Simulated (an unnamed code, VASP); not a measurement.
# CsCl in VASP and in the unnamed code

```
Cs Cl
1.0
     0.00000    3.53497    3.53497
     3.53497    0.00000    3.53497
     3.53497    3.53497    0.00000
Cs Cl
1 1
Direct
  0.00000 0.00000 0.00000
  0.50000 0.50000 0.50000
```

Alike in both runs: functional PBE; k mesh 5 × 5 × 5; no spin polarisation.

The unnamed code relaxed the structure, and its values are those at the end. VASP's run is a single point on that final structure, the one shown.

|  | VASP | unnamed code |
| --- | --- | --- |
| version | VASP 6.6.1 | unnamed code |
| potentials or method | VASP PAW PBE potentials, release 64 (Cs_sv, Cl), cutoff 500 eV | PAW plane waves |
| occupations | fermi-dirac, width 0.1 eV | fermi-dirac |
| valence electrons in the cell | 16 | 16 |

|  | VASP | unnamed code | unnamed code less VASP |
| --- | --- | --- | --- |
| gap on the k mesh at the Fermi level (eV) | 4.85 | 4.85 | +0.009 |
| pressure (GPa) | 0.0 | 0.0 | 0.00 |

Neither program's run includes spin-orbit coupling.

Run times:

|  | VASP | unnamed code |
| --- | --- | --- |
| wall time | not given | 7.5 s |
| run on | 1 core | 1 thread |
| processor | Intel Xeon 8259CL | Intel Xeon Platinum 8259CL (Skylake/Cascade Lake) |
| launch command | `mpirun -np 1 vasp_std > vasp.out` | `dft run input.yaml --threads 1 --pin off --max-ram 2560MiB --backend cpu --events-out ev --progress --plain --runs-dir out` |

Each run was timed once on a shared host, so it is rough. The unnamed code's time covers its whole relaxation, of 6 steps. The unnamed code was a development build. These times show the scale of the cost.
